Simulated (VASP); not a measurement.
Input of a VASP 6.6.1 run:

File INCAR:

```
PREC     = Accurate       # precision mode
ENCUT    = 500            # plane-wave cutoff, eV
EDIFF    = 1E-6           # SCF threshold, eV
ISMEAR   = 0              # smearing method
SIGMA    = 0.1            # smearing width, eV
LREAL    = False          # projectors in reciprocal space
LASPH    = True           # aspherical terms in the spheres
NELM     = 120            # most SCF steps
ALGO     = Normal         # electronic algorithm
ISIF     = 2              # what is computed and relaxed
LWAVE    = False          # write WAVECAR
LCHARG   = False          # write CHGCAR
GGA      = CA             # functional
NBANDS   = 11             # bands
GGA_COMPAT= False
```

KPOINTS

```
Automatic mesh
0
Gamma
  8 8 8
```

Contents of POSCAR:

```
Pd
1.0
    0.0000000000      1.9400000000      1.9400000000
    1.9400000000      0.0000000000      1.9400000000
    1.9400000000      1.9400000000      0.0000000000
Pd
1
Direct
    0.0000000000      0.0000000000      0.0000000000
```

Potentials or basis: VASP PAW LDA potentials, release 64 (Pd).

Launch:

```console
$ cat potpaw_LDA.64/Pd/POTCAR > POTCAR
$ mpirun -np 1 vasp_std > vasp.out
```

(1) Estimate the pressure.

(2) Predict the band gap on the k mesh.

## Answers

(1) -5.4 GPa.

(2) zero (bands 5 and 6 overlap by 1.63 eV).

Caveat: the cell stands under tension.

Timing: the LDA single point behind this took 9 s of wall time on one MPI rank of Intel Xeon 8259CL. The host was shared with other jobs, which can slow a run.
